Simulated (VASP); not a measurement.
# BeCl (P4/mmm) in VASP: single point with PBE

Aim: the single point of BeCl with PBE.

Program: VASP 6.6.1. These are calculated values, not measurements. Logs are shortened: lines on timing, memory, paths and dates and some standing lists are left out, and cuts for length are marked.

## 1. The cell of the first run

The structure is tetragonal, space group P4/mmm (No. 123). Conventional cell: a = 3.111 Å, b = 3.111 Å, c = 3.903 Å, α = 90.00°, β = 90.00°, γ = 90.00°. Within 4.0 Å of Be (site symmetry 4/mmm) lie 8 Cl at 2.94 Å and 6 Be at 3.11 to 3.90 Å. Within 4.0 Å of Cl (site symmetry 4/mmm) lie 8 Be at 2.94 Å and 6 Cl at 3.11 to 3.90 Å.

The cell was generated, and may not be a known phase.

## 2. Single point, PBE

File INCAR:

```
SYSTEM = BeCl
PREC = Accurate
ENCUT = 600
EDIFF = 1E-6
ISMEAR = 0
SIGMA = 0.1
LREAL = .False.
LASPH = .True.
NELM = 120
ALGO = Normal
ISIF = 2
LWAVE = .False.
LCHARG = .True.
GGA = PE
LELF = .True.
LVHAR = .True.
NBANDS = 12
GGA_COMPAT = .False.
```

File KPOINTS:

```
regular mesh
0
Gamma
  6 6 4
  0 0 0
```

File POSCAR:

```
BeCl
1.0
    3.1109418900      0.0000000000      0.0000000000
    0.0000000000      3.1109418900      0.0000000000
    0.0000000000      0.0000000000      3.9028145200
Be Cl
1 1
Direct
    0.0000000000      0.0000000000      0.0000000000
    0.5000000000      0.5000000000      0.5000000000
```

Potentials or basis: VASP PAW PBE potentials, release 64 (Be, Cl).

Launch:

```sh
cat potpaw_PBE.64/Be/POTCAR potpaw_PBE.64/Cl/POTCAR > POTCAR
mpirun -np 1 vasp_std > vasp.out
```

OUTCAR:

```text
SYSTEM = BeCl
   PREC = Accurate
   ENCUT = 600
   EDIFF = 1E-6
   ISMEAR = 0
   LREAL = .False.
   LASPH = .True.
   NELM = 120
   ISIF = 2
   GGA = PE

 ion  position               nearest neighbor table
   1  0.000  0.000  0.000-
   2  0.500  0.500  0.500-

  LATTYP: Found a simple tetragonal cell.
 ALAT       =     3.1109418900
 C/A-ratio  =     1.2545443335

  Lattice vectors:

 A1 = (   3.1109418900,   0.0000000000,   0.0000000000)
 A2 = (   0.0000000000,   3.1109418900,   0.0000000000)
 A3 = (   0.0000000000,   0.0000000000,   3.9028145200)

Analysis of symmetry for initial positions (statically):
=====================================================================
 Subroutine PRICEL returns:
 Original cell was already a primitive cell.

 Routine SETGRP: Setting up the symmetry group for a
 simple tetragonal supercell.

 Subroutine GETGRP returns: Found 16 space group operations
 (whereof 16 operations were pure point group operations)
 out of a pool of 16 trial point group operations.

The static configuration has the point symmetry D_4h.

Analysis of symmetry for dynamics (positions and initial velocities):
=====================================================================
 Subroutine PRICEL returns:
 Original cell was already a primitive cell.

 Routine SETGRP: Setting up the symmetry group for a
 simple tetragonal supercell.

 Subroutine GETGRP returns: Found 16 space group operations
 (whereof 16 operations were pure point group operations)
 out of a pool of 16 trial point group operations.

The dynamic configuration has the point symmetry D_4h.

 Subroutine INISYM returns: Found 16 space group operations
 (whereof 16 operations are pure point group operations),
 and found     1 'primitive' translations

----------------------------------------------------------------------------------------

                                     Primitive cell

  volume of cell :      37.7713

  direct lattice vectors                    reciprocal lattice vectors
     3.110941890  0.000000000  0.000000000     0.321446056  0.000000000  0.000000000
     0.000000000  3.110941890  0.000000000     0.000000000  0.321446056  0.000000000
     0.000000000  0.000000000  3.902814520     0.000000000  0.000000000  0.256225346

  length of vectors
     3.110941890  3.110941890  3.902814520     0.321446056  0.321446056  0.256225346

  position of ions in fractional coordinates (direct lattice)
     0.000000000  0.000000000  0.000000000
     0.500000000  0.500000000  0.500000000

  ion indices of the primitive-cell ions
   primitive index   ion index
                 1           1
                 2           2

----------------------------------------------------------------------------------------

 KPOINTS: regular mesh

Automatic generation of k-mesh.
 Grid dimensions read from file:
 generate k-points for:    6    6    4

 Generating k-lattice:

  Cartesian coordinates                     Fractional coordinates (reciprocal lattice)
     0.053574343  0.000000000  0.000000000     0.166666667  0.000000000  0.000000000
     0.000000000  0.053574343  0.000000000     0.000000000  0.166666667  0.000000000
     0.000000000  0.000000000  0.064056336     0.000000000  0.000000000  0.250000000

  Length of vectors
     0.053574343  0.053574343  0.064056336

  Shift w.r.t. Gamma in fractional coordinates (k-lattice)
     0.000000000  0.000000000  0.000000000

 Subroutine IBZKPT returns following result:
 ===========================================

 Found     30 irreducible k-points:

 Following reciprocal coordinates:
            Coordinates               Weight
  0.000000  0.000000  0.000000      1.000000
  0.166667  0.000000  0.000000      4.000000
  0.333333  0.000000  0.000000      4.000000
  0.500000  0.000000  0.000000      2.000000
  0.166667  0.166667  0.000000      4.000000
  0.333333  0.166667  0.000000      8.000000
[... 16 lines left out ...]
  0.333333  0.000000  0.500000      4.000000
  0.500000  0.000000  0.500000      2.000000
 [... further k-points ...]
   k-points           NKPTS =     30   k-points in BZ     NKDIM =     30   number of bands    NBANDS=     12
   number of dos      NEDOS =    301   number of ions     NIONS =      2
   total plane-waves  NPLWV =  25088
   dimension x,y,z NGX =    28 NGY =   28 NGZ =   32
   dimension x,y,z NGXF=    56 NGYF=   56 NGZF=   64
   ions per type =               1   1
   NGX,Y,Z   is equivalent  to a cutoff of  14.96, 14.96, 13.63 a.u.
   NGXF,Y,Z  is equivalent  to a cutoff of  29.93, 29.93, 27.26 a.u.
 SYSTEM =  BeCl
   PREC   = accura    normal or accurate (medium, high low for compatibility)
   ISTART =      0    job   : 0-new  1-cont  2-samecut
   ICHARG =      2    charge: 1-file 2-atom 10-const
   ISPIN  =      1    spin polarized calculation?
   LNONCOLLINEAR =      F non collinear calculations
   LSORBIT =      F    spin-orbit coupling
   LASPH  =      T    aspherical Exc in radial PAW
   ENCUT  =  600.0 eV  44.10 Ry    6.64 a.u.   6.21  6.21  7.79*2*pi/ulx,y,z
   NELM   =    120;   NELMIN=  2; NELMDL= -5     # of ELM steps
   EDIFF  = 0.1E-05   stopping-criterion for ELM
   LREAL  =      F    real-space projection
   EDIFFG = 0.1E-04   stopping-criterion for IOM
   NSW    =      0    number of steps for IOM
   IBRION =     -1    ionic relax: 0-MD 1-quasi-New 2-CG
   NFREE  =      0    steps in history (QN), initial steepest desc. (CG)
   ISIF   =      2    stress and relaxation
   ISYM   =      2    0-nonsym 1-usesym 2-fastsym
   POTIM  = 0.5000    time-step for ionic-motion
   TEBEG  =    0.0;   TEEND  =   0.0 temperature during run
   PSTRESS=    0.0 pullay stress
   NELECT =       9.0000    total number of electrons
   NUPDOWN=      -1.0000    fix difference up-down
   EMIN   =  10.00;   EMAX   =-10.00  energy-range for DOS
   EFERMI =   0.00;   METHOD = LEGACY
   ISMEAR =     0;   SIGMA  =   0.10  broadening in eV -4-tet -1-fermi 0-gaus
   EFERMI_NEDOS =   21; number of points for ismear=-14 and -15
   IALGO  =     38    algorithm
   IMIX   =      4    mixing-type and parameters
     AMIX     =   0.40;   BMIX     =  1.00
     AMIX_MAG =   1.60;   BMIX_MAG =  1.00
  volume/ion in A,a.u.               =      18.89       127.45
  Fermi-wavevector in a.u.,A,eV,Ry     =   1.014928  1.917935 14.015065  1.030078
  Thomas-Fermi vector in A             =   2.148184
   LORBIT       =      0    0 simple, 1 ext, 2 COOP (PROOUT), +10 PAW based schemes
   GGA     = PE    functional components
   LHFCALC =     F    Hartree Fock is set to
   AEXX    =    0.0000 exact exchange contribution
   IVDW    =     0    specifies the selected vdW correction
   LEPSILON=     F    determine dielectric tensor
   LRPA    =     F    only Hartree local field effects (RPA)
 non-spin polarized calculation
 Gauss-broadening in eV      SIGMA  =   0.10
  energy-cutoff  :      600.00
  volume of cell :       37.77
 maximum number of plane-waves:      1288
 NGX is ok and might be reduce to    28

 number of electron       9.0000000 magnetization

 Free energy of the ion-electron system (eV)
  ---------------------------------------------------
  ext. energy  EPLUGINS =         0.00000000
  ---------------------------------------------------
  free energy    TOTEN  =        -3.96113367 eV

  energy without entropy =       -3.95504542  energy(sigma->0) =       -3.95808954

 E-fermi :   3.6529     XC(G=0):  -9.0037

 val. band max:        3.6479439205   @ k =   0.3333   0.0000   0.2500
 cond. band min:       3.7093669952   @ k =   0.5000   0.5000   0.0000
 fundamental gap:      0.0614230747
 Fermi energy:         3.6529293628

 k-point     1 :       0.0000    0.0000    0.0000
  band No.  band energies     occupation
      1     -12.8691      2.00000
      2      -1.0077      2.00000
      3       0.7828      2.00000
      4       1.2256      2.00000
      5       1.2256      2.00000
      6       9.0005      0.00000
      7       9.6014      0.00000
      8      10.2258      0.00000
      9      10.2258      0.00000
     10      10.7908      0.00000
     11      17.1105      0.00000
     12      17.1105      0.00000

 k-point     2 :       0.1667    0.0000    0.0000
  band No.  band energies     occupation
      1     -12.6997      2.00000
      2      -0.7897      2.00000
      3      -0.5526      2.00000
      4       1.3577      2.00000
      5       1.8315      2.00000
      6       8.4049      0.00000
      7       8.5385      0.00000
      8      10.1876      0.00000
      9      10.3173      0.00000
     10      12.9403      0.00000
     11      16.7214      0.00000
     12      17.4102      0.00000

 k-point     3 :       0.3333    0.0000    0.0000
  band No.  band energies     occupation
      1     -12.3206      2.00000
      2      -2.2969      2.00000
      3      -0.2765      2.00000
      4       1.6447      2.00000
      5       2.7753      2.00000
      6       6.4843      0.00000
      7       7.1354      0.00000
      8      10.0107      0.00000
      9      11.4874      0.00000
     10      16.1161      0.00000
     11      17.0523      0.00000
     12      17.6377      0.00000

 k-point     4 :       0.5000    0.0000    0.0000
  band No.  band energies     occupation
      1     -12.1049      2.00000
      2      -3.0456      2.00000
      3       0.0375      2.00000
      4       1.8020      2.00000
      5       3.7354      0.24349
      6       5.0786      0.00000
      7       6.4586      0.00000
      8       9.8629      0.00000
      9      12.5560      0.00000
     10      15.0216      0.00000
     11      18.0251      0.00000
     12      18.4636      0.00000

 k-point     5 :       0.1667    0.1667    0.0000
  band No.  band energies     occupation
      1     -12.5337      2.00000
      2      -0.6720      2.00000
      3      -0.5841      2.00000
      4       0.2351      2.00000
      5       2.5374      2.00000
      6       8.1355      0.00000
      7       8.5341      0.00000
      8       8.5624      0.00000
      9      12.0652      0.00000
     10      13.8188      0.00000
     11      15.0558      0.00000
     12      16.7891      0.00000
[... 228 lines left out ...]
      1     -12.6623      2.00000
      2      -3.5284      2.00000
      3       1.4511      2.00000
      4       1.4511      2.00000
      5       5.1734      0.00000
      6       5.6361      0.00000
      7       8.9995      0.00000
      8       8.9995      0.00000
      9      12.1350      0.00000
     10      14.5788      0.00000
     11      14.7150      0.00000
     12      17.1372      0.00000

 k-point    22 :       0.1667    0.0000    0.5000
  band No.  band energies     occupation
      1     -12.5014      2.00000
      2      -3.2313      2.00000
      3       0.1485      2.00000
      4       1.5558      2.00000
      5       4.6534      0.00000
      6       6.5953      0.00000
      7       7.8344      0.00000
      8       9.2916      0.00000
      9      12.8691      0.00000
     10      15.2110      0.00000
     11      16.1836      0.00000
     12      18.1195      0.00000

 k-point    23 :       0.3333    0.0000    0.5000
  band No.  band energies     occupation
      1     -12.1440      2.00000
      2      -2.4487      2.00000
      3      -1.6681      2.00000
      4       1.7781      2.00000
      5       3.0294      2.00000
      6       7.0239      0.00000
      7       7.9940      0.00000
      8      10.0284      0.00000
      9      12.9857      0.00000
     10      16.1253      0.00000
     11      16.7775      0.00000
     12      16.8053      0.00000

 k-point    24 :       0.5000    0.0000    0.5000
  band No.  band energies     occupation
      1     -11.9428      2.00000
      2      -2.4246      2.00000
      3      -1.8512      2.00000
      4       1.8966      2.00000
      5       1.9663      2.00000
      6       6.8887      0.00000
      7       8.8080      0.00000
      8      10.5388      0.00000
      9      12.3367      0.00000
     10      15.3414      0.00000
     11      15.7546      0.00000
     12      17.3214      0.00000

 [... further k-points ...]
[... 5 lines left out ...]
  --------------------------------------------------------------------------------------
  -------------------------------------------------------------------------------------
  Total       -0.5342497     -0.5342497     -2.2880372      0.0000000      0.0000000      0.0000000
  in kB      -22.6617342    -22.6617342    -97.0536701      0.0000000      0.0000000      0.0000000
  external PRESSURE =     -47.4590462 kB  Pullay stress =       0.0000000 kB

 VOLUME and BASIS-vectors are now :
 -----------------------------------------------------------------------------
  energy-cutoff  :      600.00
  volume of cell :       37.77
      direct lattice vectors                 reciprocal lattice vectors
     3.110941890  0.000000000  0.000000000     0.321446056  0.000000000  0.000000000
     0.000000000  3.110941890  0.000000000     0.000000000  0.321446056  0.000000000
     0.000000000  0.000000000  3.902814520     0.000000000  0.000000000  0.256225346

 POSITION                                       TOTAL-FORCE (eV/Angst)
 -----------------------------------------------------------------------------------
      0.00000      0.00000      0.00000         0.000000      0.000000      0.000000
      1.55547      1.55547      1.95141         0.000000      0.000000      0.000000
 -----------------------------------------------------------------------------------
    total drift:                                0.000000      0.000000      0.000000

  FREE ENERGIE OF THE ION-ELECTRON SYSTEM (eV)
  ---------------------------------------------------
  free  energy   TOTEN  =        -3.9611336710 eV

  energy  without entropy=       -3.9550454163  energy(sigma->0) =       -3.95808954
```

It took 12 s on 1 thread of Intel Xeon (Emerald Rapids), shared host; peak memory 0.16 GiB.

What came out:

| Quantity | Value |
| --- | --- |
| Free energy | -3.9611 eV |
| Pressure | -4.7 GPa |
| Band gap on the k mesh | zero (an odd number of electrons rules out a gap without spin polarisation) |

Caveat: the k points lie up to 0.40 Å⁻¹ apart, too coarse for converged energies and pressures of a metal; an odd number of electrons without spin polarisation forces a metal; a magnetic or distorted state may lie lower.

The gap in the log of VASP goes by the Fermi energy; the results here count the filled bands.